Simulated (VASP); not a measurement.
# N in VASP: further runs

N is run at these levels: PBEsol; tasks: single point.

Everything below comes from runs of VASP 6.6.1. Logs are shortened: lines on timing, memory, paths and dates and some standing lists are left out, and cuts for length are marked.

## 1. The cell of the first run

Symmetry: P4_2/mnm, No. 136, tetragonal system. Conventional cell: a = 4.084 Å, b = 4.084 Å, c = 5.346 Å, α = 90.00°, β = 90.00°, γ = 90.00°. Within 1.5 Å of N (site symmetry m2m) lie 1 N at 1.11 Å.

## 2. Single point, PBEsol

Contents of INCAR:

```
PREC = Accurate
ENCUT = 600
EDIFF = 1E-6
ISMEAR = 0
SIGMA = 0.01
LREAL = F
LASPH = T
NELM = 120
ALGO = Normal
ISIF = 2
LWAVE = F
LCHARG = T
GGA = PS
LELF = T
LVHAR = T
NBANDS = 18
GGA_COMPAT = F
```

Contents of KPOINTS:

```
regular mesh
0
Gamma
  4 4 3
```

Contents of POSCAR:

```
N
1.0
    4.0840600000      0.0000000000      0.0000000000
    0.0000000000      4.0840600000      0.0000000000
    0.0000000000      0.0000000000      5.3459100000
N
4
Direct
    0.9042800000      0.9042800000      0.0000000000
    0.5957200000      0.4042800000      0.5000000000
    0.0957200000      0.0957200000      0.0000000000
    0.4042800000      0.5957200000      0.5000000000
```

Potentials or basis: VASP PAW PBE potentials, release 64 (N).

Command:

```sh
> cat potpaw_PBE.64/N/POTCAR > POTCAR
> mpirun -np 1 vasp_std > vasp.out
```

OUTCAR:

```text
PREC = Accurate
   ENCUT = 600
   EDIFF = 1E-6
   ISMEAR = 0
   LREAL = F
   LASPH = T
   NELM = 120
   ISIF = 2
   GGA = PS

 ion  position               nearest neighbor table
   1  0.904  0.904  0.000-   3 1.11
   2  0.596  0.404  0.500-   4 1.11
   3  0.096  0.096  0.000-   1 1.11
   4  0.404  0.596  0.500-   2 1.11

  LATTYP: Found a simple tetragonal cell.
 ALAT       =     4.0840600000
 C/A-ratio  =     1.3089695058

  Lattice vectors:

 A1 = (   4.0840600000,   0.0000000000,   0.0000000000)
 A2 = (   0.0000000000,   4.0840600000,   0.0000000000)
 A3 = (   0.0000000000,   0.0000000000,   5.3459100000)

Analysis of symmetry for initial positions (statically):
=====================================================================
 Subroutine PRICEL returns:
 Original cell was already a primitive cell.

 Routine SETGRP: Setting up the symmetry group for a
 simple tetragonal supercell.

 Subroutine GETGRP returns: Found 16 space group operations
 (whereof  8 operations were pure point group operations)
 out of a pool of 16 trial point group operations.

The static configuration has the point symmetry D_2h.
 The point group associated with its full space group is D_4h.

Analysis of symmetry for dynamics (positions and initial velocities):
=====================================================================
 Subroutine PRICEL returns:
 Original cell was already a primitive cell.

 Routine SETGRP: Setting up the symmetry group for a
 simple tetragonal supercell.

 Subroutine GETGRP returns: Found 16 space group operations
 (whereof  8 operations were pure point group operations)
 out of a pool of 16 trial point group operations.

The dynamic configuration has the point symmetry D_2h.
 The point group associated with its full space group is D_4h.

 Subroutine INISYM returns: Found 16 space group operations
 (whereof  8 operations are pure point group operations),
 and found     1 'primitive' translations

----------------------------------------------------------------------------------------

                                     Primitive cell

  volume of cell :      89.1674

  direct lattice vectors                    reciprocal lattice vectors
     4.084060000  0.000000000  0.000000000     0.244854385  0.000000000  0.000000000
[... 69 lines left out ...]
   ISTART =      0    job   : 0-new  1-cont  2-samecut
   ICHARG =      2    charge: 1-file 2-atom 10-const
   ISPIN  =      1    spin polarized calculation?
   LNONCOLLINEAR =      F non collinear calculations
   LSORBIT =      F    spin-orbit coupling
   LASPH  =      T    aspherical Exc in radial PAW
   ENCUT  =  600.0 eV  44.10 Ry    6.64 a.u.   8.16  8.16 10.68*2*pi/ulx,y,z
   NELM   =    120;   NELMIN=  2; NELMDL= -5     # of ELM steps
   EDIFF  = 0.1E-05   stopping-criterion for ELM
   LREAL  =      F    real-space projection
[... 7 lines left out ...]
   TEBEG  =    0.0;   TEEND  =   0.0 temperature during run
   PSTRESS=    0.0 pullay stress
   NELECT =      20.0000    total number of electrons
   NUPDOWN=      -1.0000    fix difference up-down
   EMIN   =  10.00;   EMAX   =-10.00  energy-range for DOS
   EFERMI =   0.00;   METHOD = LEGACY
   ISMEAR =     0;   SIGMA  =   0.01  broadening in eV -4-tet -1-fermi 0-gaus
   EFERMI_NEDOS =   21; number of points for ismear=-14 and -15
   IALGO  =     38    algorithm
   IMIX   =      4    mixing-type and parameters
     AMIX     =   0.40;   BMIX     =  1.00
     AMIX_MAG =   1.60;   BMIX_MAG =  1.00
  volume/ion in A,a.u.               =      22.29       150.43
  Fermi-wavevector in a.u.,A,eV,Ry     =   0.994679  1.879670 13.461413  0.989386
  Thomas-Fermi vector in A             =   2.126647
   LORBIT       =      0    0 simple, 1 ext, 2 COOP (PROOUT), +10 PAW based schemes
   GGA     = PS    functional components
   LHFCALC =     F    Hartree Fock is set to
   AEXX    =    0.0000 exact exchange contribution
   IVDW    =     0    specifies the selected vdW correction
   LEPSILON=     F    determine dielectric tensor
   LRPA    =     F    only Hartree local field effects (RPA)
 non-spin polarized calculation
 Gauss-broadening in eV      SIGMA  =   0.01
  energy-cutoff  :      600.00
  volume of cell :       89.17
 maximum number of plane-waves:      2993
 NGX is ok and might be reduce to    36

 number of electron      19.9999998 magnetization

 Free energy of the ion-electron system (eV)
  ---------------------------------------------------
  ext. energy  EPLUGINS =         0.00000000
  ---------------------------------------------------
  free energy    TOTEN  =       -34.15224619 eV

  energy without entropy =      -34.15224619  energy(sigma->0) =      -34.15224619

 E-fermi :  -6.2807     XC(G=0):  -6.4919

 val. band max:       -6.3841768130   @ k =   0.5000   0.5000   0.3333
 cond. band min:       0.4581571540   @ k =   0.0000   0.0000   0.0000
 fundamental gap:      6.8423339670
 Fermi energy:        -6.2807302144

 k-point     1 :       0.0000    0.0000    0.0000
  band No.  band energies     occupation
      1     -24.7630      2.00000
      2     -24.6996      2.00000
      3      -9.7201      2.00000
      4      -9.7201      2.00000
      5      -8.4577      2.00000
      6      -7.8864      2.00000
[... 229 lines left out ...]
      5      -8.2754      2.00000
      6      -8.2754      2.00000
[... 10 lines left out ...]
     17       7.9852      0.00000
     18       7.9852      0.00000

------------------------ aborting loop because EDIFF is reached ----------------------------------------

  FORCE on cell =-STRESS in cart. coord.  units (eV):
  Direction    XX          YY          ZZ          XY          YZ          ZX
  --------------------------------------------------------------------------------------
  -------------------------------------------------------------------------------------
  Total        0.9384853      0.9384853      0.1027735     -0.0000000      0.0000000      0.0000000
  in kB       16.8628972     16.8628972      1.8466559     -0.0000000      0.0000000      0.0000000
  external PRESSURE =      11.8574835 kB  Pullay stress =       0.0000000 kB

 VOLUME and BASIS-vectors are now :
 -----------------------------------------------------------------------------
  energy-cutoff  :      600.00
  volume of cell :       89.17
      direct lattice vectors                 reciprocal lattice vectors
     4.084060000  0.000000000  0.000000000     0.244854385  0.000000000  0.000000000
     0.000000000  4.084060000  0.000000000     0.000000000  0.244854385  0.000000000
     0.000000000  0.000000000  5.345910000     0.000000000  0.000000000  0.187058892

 POSITION                                       TOTAL-FORCE (eV/Angst)
 -----------------------------------------------------------------------------------
      3.69313      3.69313      0.00000        -0.562277     -0.562277      0.000000
      2.43296      1.65110      2.67295         0.562277     -0.562277      0.000000
      0.39093      0.39093      0.00000         0.562277      0.562277     -0.000000
      1.65110      2.43296      2.67295        -0.562277      0.562277     -0.000000
 -----------------------------------------------------------------------------------
    total drift:                               -0.000000      0.000000     -0.000000

  FREE ENERGIE OF THE ION-ELECTRON SYSTEM (eV)
  ---------------------------------------------------
  free  energy   TOTEN  =       -34.1522461853 eV

  energy  without entropy=      -34.1522461853  energy(sigma->0) =      -34.15224619
```

OSZICAR:

```text
N       E                     dE             d eps       ncg     rms          rms(c)
DAV:   1     0.957456289339E+02    0.95746E+02   -0.94908E+03   432   0.104E+03
DAV:   2    -0.275713965812E+02   -0.12332E+03   -0.12061E+03   554   0.232E+02
DAV:   3    -0.356630105911E+02   -0.80916E+01   -0.80284E+01   488   0.625E+01
DAV:   4    -0.357257243788E+02   -0.62714E-01   -0.62662E-01   498   0.648E+00
DAV:   5    -0.357263220012E+02   -0.59762E-03   -0.59754E-03   502   0.589E-01    0.111E+01
DAV:   6    -0.344622784891E+02    0.12640E+01   -0.14222E+00   508   0.839E+00    0.643E+00
DAV:   7    -0.341587242125E+02    0.30355E+00   -0.97593E-01   554   0.692E+00    0.168E+00
DAV:   8    -0.341522901284E+02    0.64341E-02   -0.71745E-02   462   0.208E+00    0.232E-01
DAV:   9    -0.341520488821E+02    0.24125E-03   -0.26905E-03   478   0.388E-01    0.114E-01
DAV:  10    -0.341522471613E+02   -0.19828E-03   -0.21962E-04   450   0.133E-01    0.359E-02
DAV:  11    -0.341522461853E+02    0.97603E-06   -0.96795E-06   496   0.291E-02
   1 F= -.34152246E+02 E0= -.34152246E+02  d E =-.157590E-49
```

stdout:

```text
POSCAR found type information on POSCAR N
 POSCAR found :  1 types and       4 ions
 scaLAPACK will be used
 -----------------------------------------------------------------------------
|                                                                             |
|                                                                             |
|     You enforced a specific xc type in the INCAR file but a different       |
|     I HOPE YOU KNOW WHAT YOU ARE DOING!                                     |
|                                                                             |
 -----------------------------------------------------------------------------

 LDA part: xc-table for (Slater+PW92), standard interpolation
 POSCAR, INCAR and KPOINTS ok, starting setup
 FFT: planning ... GRIDC
 FFT: planning ... GRID_SOFT
 FFT: planning ... GRID
 WAVECAR not read
 entering main loop
```

Run time: 17 s. Hardware: 1 thread of Intel Xeon Platinum 8375C at 2.90GHz (Ice Lake), shared host; peak memory 0.22 GiB.

Results:

```
Free energy            : -34.1522 eV
Pressure               : 1.2 GPa
Largest force          : 0.795 eV/Å
Band gap on the k mesh : 6.84 eV (least direct gap 7.03 eV)
```

Forces on the atoms (eV/Å):
```
N   -0.562 -0.562  0.000
N    0.562 -0.562  0.000
N    0.562  0.562  0.000
N   -0.562  0.562  0.000
```

Stress tensor (GPa, compression positive):
```
1.69 0.00 0.00
0.00 1.69 0.00
0.00 0.00 0.18
```

Caveat: the standard files for N, O and F lose accuracy on very short bonds; this functional lacks dispersion, which holds the molecules together, so the pressure and a relaxed volume are unreliable; the PAW data sets were made with another functional, which shifts forces and pressure a little.

## 3. Single point, PBEsol

Contents of INCAR:

```
SYSTEM = N
ALGO = Normal
EDIFF = 1E-6
ENCUT = 600
GGA = PS
GGA_COMPAT = .False.
ISIF = 2
ISMEAR = 0
LASPH = .True.
LCHARG = .True.
LELF = .True.
LREAL = .False.
LVHAR = .True.
LWAVE = .False.
NBANDS = 18
NELM = 120
PREC = Accurate
SIGMA = 0.01
```

Contents of KPOINTS:

```
k-points
0
Gamma
  4 4 3
  0 0 0
```

POSCAR: that of step 2 with these lines changed.

```diff
@@ -10,3 +10,3 @@
     0.5957200000      0.4042800000      0.5000000000
-    0.0957200000      0.0957200000      0.0000000000
+    0.0957200000      0.0957200000      0.0056117668
     0.4042800000      0.5957200000      0.5000000000
```

Potentials or basis: VASP PAW PBE potentials, release 64 (N).

Command:

```sh
> cat potpaw_PBE.64/N/POTCAR > POTCAR
> mpirun -np 1 vasp_std > vasp.out
```

Wall time 22 s (1 thread of Intel Xeon Platinum 8375C at 2.90GHz (Ice Lake), shared host); peak memory 0.22 GiB.

Results (log left out):

| Quantity | Value |
| --- | --- |
| Free energy | -34.1525 eV |
| Pressure | 1.1 GPa |
| Largest force | 0.795 eV/Å |
| Band gap on the k mesh | 6.84 eV (least direct gap 7.03 eV) |

Forces in eV/Å, atoms in the order of the input:
```
N   -0.517 -0.517 -0.021
N    0.562 -0.562  0.002
N    0.516  0.516  0.017
N   -0.562  0.562  0.002
```

Stress tensor (GPa, compression positive):
```
 1.62 -0.06  0.03
-0.06  1.62  0.03
 0.03  0.03  0.19
```

Levels at points of the mesh, in eV from the valence-band top:
```tsv
k point	band 8	band 9	band 10	band 11	band 12	band 13
(0.00, 0.00, 0.00)	-1.41	-1.00	-0.19	6.84	7.72	8.08
(0.50, 0.00, 0.00)	-1.70	-0.23	-0.23	7.85	7.88	7.88
(0.50, 0.50, 0.00)	-1.65	-0.03	-0.03	7.64	7.65	8.63
```

Caveat: the standard files for N, O and F lose accuracy on very short bonds; this functional lacks dispersion, which holds the molecules together, so the pressure and a relaxed volume are unreliable; the PAW data sets were made with another functional, which shifts forces and pressure a little.
